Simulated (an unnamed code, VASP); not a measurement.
**One calculation of BN, two programs**

```
CELL_PARAMETERS angstrom
2.54332 0.00000 0.00000
-1.27166 2.20258 0.00000
0.00000 0.00000 4.20685
ATOMIC_POSITIONS crystal
B 0.33333 0.66667 0.99970
B 0.66667 0.33333 0.49970
N 0.33333 0.66667 0.37430
N 0.66667 0.33333 0.87430
```

Alike in both runs: functional r2SCAN; k mesh 12 × 12 × 6; occupations gaussian, width 0.02 eV; no spin polarisation.

The unnamed code relaxed the structure, and its values are those at the end. VASP's run is a single point on that final structure, the one shown.

|  | VASP | unnamed code |
| --- | --- | --- |
| version | VASP 6.6.1 | unnamed code |
| potentials or method | VASP PAW PBE potentials, release 64 (B_h, N_h) | scalar-relativistic, plane waves, PAW |
| plane-wave cutoff (eV) | 1460 | 500 |
| valence electrons in the cell | 16 | 16 |

VASP gave:

- gap on the k mesh at the Fermi level (eV): 5.74
- least direct gap on the mesh (eV): 9.01
- pressure (GPa): -0.2

**Question.** What did the unnamed code give for the same quantities?

**Answer.** gap on the k mesh at the Fermi level (eV): 5.74; least direct gap on the mesh (eV): 9.01; pressure (GPa): 0.0.

VASP's potentials were made for PBE, not for r2SCAN.

Time and hardware:

|  | unnamed code | VASP |
| --- | --- | --- |
| wall time | 12 s | not given |
| run on | 4 threads | 1 core |
| processor | Intel Xeon Platinum 8259CL (Skylake/Cascade Lake) | AMD EPYC 7R13 (Zen 3) |
| launch command | `dft run input.yaml --threads 4 --pin off --max-ram 10240MiB --backend cpu --events-out ev --progress --plain --runs-dir out` | `mpirun -np 1 vasp_std > vasp.out` |

Each time is that of a single run on a host shared with other jobs, which can slow it. The unnamed code's time covers its whole relaxation, of 6 steps. The unnamed code was a development build. These times show the scale of the cost.
